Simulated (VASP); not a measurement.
# Nb (I4/mmm) in VASP: notebook, part 2 of 2

VASP 6.6.1. Earlier steps stand in the parts before.

## 3. Single point, LDA

The input, INCAR:

```
SYSTEM = Nb
ALGO = Fast ; EDIFF = 1E-6
ENCUT = 520 ; ISIF = 2
ISMEAR = 0 ; LASPH = .TRUE.
LCHARG = .FALSE. ; LREAL = .FALSE.
LWAVE = .FALSE. ; NBANDS = 12
NELM = 80 ; PREC = Accurate
SIGMA = 0.15
```

The input, KPOINTS:

```
k-points
0
G
  22 22 22
  0 0 0
```

The input, POSCAR:

```
Nb
1.0
   -1.5658369003      1.5658369003      1.8790042803
    1.5658369003     -1.5658369003      1.8790042803
    1.5658369003      1.5658369003     -1.8790042803
Nb
1
Direct
    0.0000000000      0.0000000000      0.0000000000
```

Potentials or basis: VASP PAW LDA potentials, release 64 (Nb_sv).

Command:

```sh
$ cat potpaw_LDA.64/Nb_sv/POTCAR > POTCAR
$ mpirun -np 1 vasp_std > vasp.out
```

OUTCAR:

```text
SYSTEM = Nb
   EDIFF = 1E-6
   ENCUT = 520
   ISIF = 2
   ISMEAR = 0
   LASPH = .TRUE.
   LREAL = .FALSE.
   NELM = 80
   PREC = Accurate

 ion  position               nearest neighbor table
   1  0.000  0.000  0.000-

  LATTYP: Found a body centered tetragonal cell.
 ALAT       =     3.1316738006
 C/A-ratio  =     1.2000000000

  Lattice vectors:

 A1 = (  -1.5658369003,   1.5658369003,   1.8790042803)
 A2 = (   1.5658369003,  -1.5658369003,   1.8790042803)
 A3 = (   1.5658369003,   1.5658369003,  -1.8790042803)

Analysis of symmetry for initial positions (statically):
=====================================================================
 Subroutine PRICEL returns:
 Original cell was already a primitive cell.

 Routine SETGRP: Setting up the symmetry group for a
 body centered tetragonal supercell.

 Subroutine GETGRP returns: Found 16 space group operations
 (whereof 16 operations were pure point group operations)
 out of a pool of 16 trial point group operations.

The static configuration has the point symmetry D_4h.

Analysis of symmetry for dynamics (positions and initial velocities):
=====================================================================
 Subroutine PRICEL returns:
 Original cell was already a primitive cell.

 Routine SETGRP: Setting up the symmetry group for a
 body centered tetragonal supercell.

 Subroutine GETGRP returns: Found 16 space group operations
 (whereof 16 operations were pure point group operations)
 out of a pool of 16 trial point group operations.

The dynamic configuration has the point symmetry D_4h.

 Subroutine INISYM returns: Found 16 space group operations
 (whereof 16 operations are pure point group operations),
 and found     1 'primitive' translations

----------------------------------------------------------------------------------------

                                     Primitive cell

  volume of cell :      18.4281

  direct lattice vectors                    reciprocal lattice vectors
    -1.565836900  1.565836900  1.879004280     0.000000000  0.319318059  0.266098383
     1.565836900 -1.565836900  1.879004280     0.319318059  0.000000000  0.266098383
     1.565836900  1.565836900 -1.879004280     0.319318059  0.319318059  0.000000000

  length of vectors
     2.904194808  2.904194808  2.904194808     0.415658961  0.415658961  0.451583930

  position of ions in fractional coordinates (direct lattice)
     0.000000000  0.000000000  0.000000000

  ion indices of the primitive-cell ions
   primitive index   ion index
                 1           1

----------------------------------------------------------------------------------------

 KPOINTS: k-points

Automatic generation of k-mesh.
 Grid dimensions read from file:
 generate k-points for:   22   22   22

 Generating k-lattice:

  Cartesian coordinates                     Fractional coordinates (reciprocal lattice)
     0.000000000  0.014514457  0.012095381     0.045454545 -0.000000000  0.000000000
     0.014514457  0.000000000  0.012095381    -0.000000000  0.045454545  0.000000000
     0.014514457  0.014514457  0.000000000     0.000000000  0.000000000  0.045454545

  Length of vectors
     0.018893589  0.018893589  0.020526542

  Shift w.r.t. Gamma in fractional coordinates (k-lattice)
     0.000000000  0.000000000  0.000000000

 Subroutine IBZKPT returns following result:
 ===========================================

 Found    834 irreducible k-points:

 Following reciprocal coordinates:
            Coordinates               Weight
  0.000000  0.000000  0.000000      1.000000
  0.045455  0.000000 -0.000000      8.000000
  0.090909  0.000000 -0.000000      8.000000
  0.136364 -0.000000  0.000000      8.000000
  0.181818 -0.000000  0.000000      8.000000
  0.227273 -0.000000  0.000000      8.000000
[... 16 lines left out ...]
  0.500000  0.045455  0.000000     16.000000
 -0.454545  0.045455 -0.000000     16.000000
 [... further k-points ...]
   k-points           NKPTS =    834   k-points in BZ     NKDIM =    834   number of bands    NBANDS=     12
   number of dos      NEDOS =    301   number of ions     NIONS =      1
   total plane-waves  NPLWV =  13824
   dimension x,y,z NGX =    24 NGY =   24 NGZ =   24
   dimension x,y,z NGXF=    48 NGYF=   48 NGZF=   48
   ions per type =               1
   NGX,Y,Z   is equivalent  to a cutoff of  13.74, 13.74, 13.74 a.u.
   NGXF,Y,Z  is equivalent  to a cutoff of  27.48, 27.48, 27.48 a.u.
 SYSTEM =  Nb
   PREC   = accura    normal or accurate (medium, high low for compatibility)
   ISTART =      0    job   : 0-new  1-cont  2-samecut
   ICHARG =      2    charge: 1-file 2-atom 10-const
   ISPIN  =      1    spin polarized calculation?
   LNONCOLLINEAR =      F non collinear calculations
   LSORBIT =      F    spin-orbit coupling
   LASPH  =      T    aspherical Exc in radial PAW
   ENCUT  =  520.0 eV  38.22 Ry    6.18 a.u.   5.40  5.40  5.40*2*pi/ulx,y,z
   NELM   =     80;   NELMIN=  2; NELMDL= -5     # of ELM steps
   EDIFF  = 0.1E-05   stopping-criterion for ELM
   LREAL  =      F    real-space projection
   EDIFFG = 0.1E-04   stopping-criterion for IOM
   NSW    =      0    number of steps for IOM
   IBRION =     -1    ionic relax: 0-MD 1-quasi-New 2-CG
   NFREE  =      0    steps in history (QN), initial steepest desc. (CG)
   ISIF   =      2    stress and relaxation
   ISYM   =      2    0-nonsym 1-usesym 2-fastsym
   POTIM  = 0.5000    time-step for ionic-motion
   TEBEG  =    0.0;   TEEND  =   0.0 temperature during run
   PSTRESS=    0.0 pullay stress
   NELECT =      13.0000    total number of electrons
   NUPDOWN=      -1.0000    fix difference up-down
   EMIN   =  10.00;   EMAX   =-10.00  energy-range for DOS
   EFERMI =   0.00;   METHOD = LEGACY
   ISMEAR =     0;   SIGMA  =   0.15  broadening in eV -4-tet -1-fermi 0-gaus
   EFERMI_NEDOS =   21; number of points for ismear=-14 and -15
   IALGO  =     68    algorithm
   IMIX   =      4    mixing-type and parameters
     AMIX     =   0.40;   BMIX     =  1.00
     AMIX_MAG =   1.60;   BMIX_MAG =  1.00
  volume/ion in A,a.u.               =      18.43       124.36
  Fermi-wavevector in a.u.,A,eV,Ry     =   1.457345  2.753983 28.896790  2.123854
  Thomas-Fermi vector in A             =   2.574157
   LORBIT       =      0    0 simple, 1 ext, 2 COOP (PROOUT), +10 PAW based schemes
   GGA     = CA    functional components
   LHFCALC =     F    Hartree Fock is set to
   AEXX    =    0.0000 exact exchange contribution
   IVDW    =     0    specifies the selected vdW correction
   LEPSILON=     F    determine dielectric tensor
   LRPA    =     F    only Hartree local field effects (RPA)
 non-spin polarized calculation
 RMM-DIIS sequential band-by-band and
 Gauss-broadening in eV      SIGMA  =   0.15
  energy-cutoff  :      520.00
  volume of cell :       18.43
 maximum number of plane-waves:       512
 NGX is ok and might be reduce to    24

 number of electron      13.0000001 magnetization

 Free energy of the ion-electron system (eV)
  ---------------------------------------------------
  ext. energy  EPLUGINS =         0.00000000
  ---------------------------------------------------
  free energy    TOTEN  =       -11.07132336 eV

  energy without entropy =      -11.05395436  energy(sigma->0) =      -11.06263886

 E-fermi :  10.8314     XC(G=0): -12.5971

 val. band max:       10.8313430693   @ k =  -0.0909   0.3636   0.0909
 cond. band min:      10.8316992047   @ k =  -0.1364   0.3182   0.1364
 fundamental gap:      0.0003561354
 Fermi energy:        10.8314292263

 k-point     1 :       0.0000    0.0000    0.0000
  band No.  band energies     occupation
      1     -43.4181      2.00000
      2     -18.9200      2.00000
      3     -18.9190      2.00000
      4     -18.9190      2.00000
      5       4.7900      2.00000
      6      10.7355      1.63440
      7      10.7355      1.63440
      8      12.4263      0.00000
      9      12.4269      0.00000
     10      14.4969      0.00000
     11      23.3375      0.00000
     12      26.1669      0.00000
[... 331 lines left out ...]
 k-point    24 :      -0.4545    0.0455   -0.0000
  band No.  band energies     occupation
      1     -43.2060      2.00000
      2     -20.1571      2.00000
      3     -19.2168      2.00000
      4     -18.9701      2.00000
      5       7.1903      2.00000
      6       9.9520      2.00000
      7      11.8420      0.00000
      8      12.5038      0.00000
      9      15.0815      0.00000
     10      16.1639      0.00000
     11      22.0382      0.00000
     12      23.0525      0.00000

 [... further k-points ...]

------------------------ aborting loop because EDIFF is reached ----------------------------------------

  FORCE on cell =-STRESS in cart. coord.  units (eV):
  Direction    XX          YY          ZZ          XY          YZ          ZX
  --------------------------------------------------------------------------------------
  -------------------------------------------------------------------------------------
  Total       -0.4302682     -0.4302682     -2.5839723      0.0000000      0.0000000      0.0000000
  in kB      -37.4083948    -37.4083948   -224.6557970      0.0000000      0.0000000      0.0000000
  external PRESSURE =     -99.8241955 kB  Pullay stress =       0.0000000 kB

 VOLUME and BASIS-vectors are now :
 -----------------------------------------------------------------------------
  energy-cutoff  :      520.00
  volume of cell :       18.43
      direct lattice vectors                 reciprocal lattice vectors
    -1.565836900  1.565836900  1.879004280     0.000000000  0.319318059  0.266098383
     1.565836900 -1.565836900  1.879004280     0.319318059  0.000000000  0.266098383
     1.565836900  1.565836900 -1.879004280     0.319318059  0.319318059  0.000000000

 POSITION                                       TOTAL-FORCE (eV/Angst)
 -----------------------------------------------------------------------------------
      0.00000      0.00000      0.00000        -0.000000     -0.000000      0.000000
 -----------------------------------------------------------------------------------
    total drift:                                0.000000      0.000000     -0.000000

  FREE ENERGIE OF THE ION-ELECTRON SYSTEM (eV)
  ---------------------------------------------------
  free  energy   TOTEN  =       -11.0713233596 eV

  energy  without entropy=      -11.0539543630  energy(sigma->0) =      -11.06263886
```

OSZICAR:

```text
N       E                     dE             d eps       ncg     rms          rms(c)
DAV:   1     0.121630514694E+03    0.12163E+03   -0.71611E+03 20120   0.108E+03
DAV:   2    -0.606932410327E+01   -0.12770E+03   -0.12273E+03 21740   0.409E+02
DAV:   3    -0.112499388121E+02   -0.51806E+01   -0.49204E+01 30152   0.729E+01
[... 15 lines left out ...]
RMM:  19    -0.110713186518E+02   -0.78519E-06   -0.44677E-05 28250   0.499E-02    0.182E-02
RMM:  20    -0.110713202093E+02   -0.15575E-05   -0.28754E-05 25476   0.423E-02    0.627E-03
RMM:  21    -0.110713216507E+02   -0.14413E-05   -0.16352E-05 19972   0.281E-02    0.344E-03
RMM:  22    -0.110713227066E+02   -0.10560E-05   -0.11000E-05 18216   0.199E-02    0.264E-03
RMM:  23    -0.110713233596E+02   -0.65302E-06   -0.67622E-06 17430   0.146E-02
   1 F= -.11071323E+02 E0= -.11062639E+02  d E =-.173690E-01
```

Wall time 2.4 min (1 thread of Intel Xeon 6975P-C (Granite Rapids), shared host); peak memory 0.28 GiB.

What came out:

```
Free energy            : -11.0713 eV
Pressure               : -10.0 GPa
Band gap on the k mesh : zero (an odd number of electrons rules out a gap without spin polarisation)
```

Caveat: the stress differs along the axes, from -22 to -4 GPa.
